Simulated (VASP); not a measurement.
A run of VASP 6.6.1 is set up as follows.

File INCAR:

```
SYSTEM = MoS2
ALGO = Normal ; DIPOL = 0.5 0.5 0.299
EDIFF = 1E-6 ; ENCUT = 400
GGA = PE ; GGA_COMPAT = .FALSE.
IDIPOL = 3 ; ISIF = 2
ISMEAR = -1 ; LASPH = .TRUE.
LCHARG = .FALSE. ; LDIPOL = .TRUE.
LREAL = .FALSE. ; LWAVE = .FALSE.
NBANDS = 20 ; NELM = 120
NELMDL = -8 ; PREC = Accurate
SIGMA = 0.02
```

The input KPOINTS:

```
k-points
0
G
  9 9 1
  0 0 0
```

File POSCAR:

```
MoS2
1.0
    3.2137650255      0.0000000000      0.0000000000
   -1.6068825128      2.7832021538      0.0000000000
    0.0000000000      0.0000000000     30.1028110312
Mo S
1 2
Direct
    0.0000000000      0.0000000000      0.2989754010
    0.3333333333      0.6666666667      0.3506585533
    0.6666666667      0.3333333333      0.2472922487
```

Potentials or basis: VASP PAW PBE potentials, release 64 (Mo_sv, S).

Launch:

```console
$ cat potpaw_PBE.64/Mo_sv/POTCAR potpaw_PBE.64/S/POTCAR > POTCAR
$ mpirun -np 1 vasp_std > vasp.out
```

(1) Predict the band gap on the k mesh.

(2) Predict the largest force.

Results:

(1) zero (bands 13 and 14 overlap by 0.88 eV).

(2) 0.261 eV/Å.

Timing: the PBE single point behind this (3 atoms in its input) took 2.7 min on one MPI rank of Intel Xeon 8259CL. The host was shared with other jobs, which can slow a run.
